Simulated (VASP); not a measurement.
A run of VASP 6.6.1:

INCAR

```
SYSTEM = InRu3
PREC = Accurate ; ENCUT = 520
EDIFF = 1E-7 ; ISMEAR = 1
SIGMA = 0.1 ; LREAL = .False.
LASPH = .True. ; NELM = 60
ALGO = Normal ; ISIF = 2
LWAVE = .False. ; LCHARG = .False.
GGA = RP ; NBANDS = 65
```

KPOINTS

```
Automatic mesh
0
Gamma
  5 5 5
  0 0 0
```

File POSCAR:

```
InRu3
1.0
    5.6282079500      0.0000000000      0.0000000000
   -2.8141039800      4.8741710700      0.0000000000
    0.0000000000      0.0000000000      4.5330020000
In Ru
2 6
Direct
    0.6666666700      0.3333333300      0.2500000000
    0.3333333300      0.6666666700      0.7500000000
    0.1652420000      0.3304840000      0.2500000000
    0.6695160000      0.8347580000      0.2500000000
    0.1652420000      0.8347580000      0.2500000000
    0.8347580000      0.6695160000      0.7500000000
    0.3304840000      0.1652420000      0.7500000000
    0.8347580000      0.1652420000      0.7500000000
```

Potentials or basis: VASP PAW PBE potentials, release 64 (In_d, Ru_pv).

The run is started by

```console
$ cat potpaw_PBE.64/In_d/POTCAR potpaw_PBE.64/Ru_pv/POTCAR > POTCAR
$ mpirun -np 1 vasp_std > vasp.out
```

Hardware: 1 thread of Intel(R) Xeon(R) Platinum 8259CL CPU @ 2.50GHz (Skylake/Cascade Lake), on a shared host.

Task: How long does it take, and how much memory?

Result: Run time: 2.5 min on 1 thread of Intel(R) Xeon(R) Platinum 8259CL CPU @ 2.50GHz (Skylake/Cascade Lake), with other jobs on the host, peak memory 0.28 GiB. Counts: scf iterations 16, k points 15.
